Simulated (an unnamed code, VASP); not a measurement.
Si2Ge: VASP beside the unnamed code

```
Si Ge
1.0
     2.97250    0.00000    0.00000
    -1.48625    2.57426    0.00000
     0.00000    0.00000    6.68781
Si Ge
2 1
Cartesian
  1.4862 0.8581 5.7844
  0.0000 1.7162 0.9034
  0.0000 0.0000 3.3439
```

Alike in both runs: task relaxation of cell and atoms; functional PBE; k mesh 18 × 18 × 8; occupations gaussian, width 0.1 eV; no spin polarisation.

|  | VASP | unnamed code |
| --- | --- | --- |
| version | VASP 6.6.1 | unnamed code |
| potentials or method | VASP PAW PBE potentials, release 64 (Si, Ge_d) | scalar-relativistic, plane waves, PAW |
| plane-wave cutoff (eV) | 600 | 420 |
| valence electrons in the cell | 22 | 22 |

```tsv
	VASP	unnamed code	unnamed code less VASP
gap on the k mesh at the Fermi level, each at its own relaxed structure (eV)	none	none	-
relaxed volume (Å³/atom)	16.77	16.76	-0.010
relaxed length of the cell vector where the two differ most in proportion (Å)	2.979	2.978	-0.0007
```

A gap of «none» marks a metal or a gap that the smearing closes.

Cost of the runs:

- unnamed code: 35 s of wall time on 1 thread of an Intel Xeon 6975P-C (Granite Rapids), started by `dft run input.yaml --threads 1 --pin off --max-ram 2560MiB --backend cpu --events-out ev --progress --plain --runs-dir out`.

Each time is that of a single run on a host shared with other jobs, which can slow it. The unnamed code's time covers its whole relaxation, of 6 steps. The unnamed code was a development build. These times show the scale of the cost.
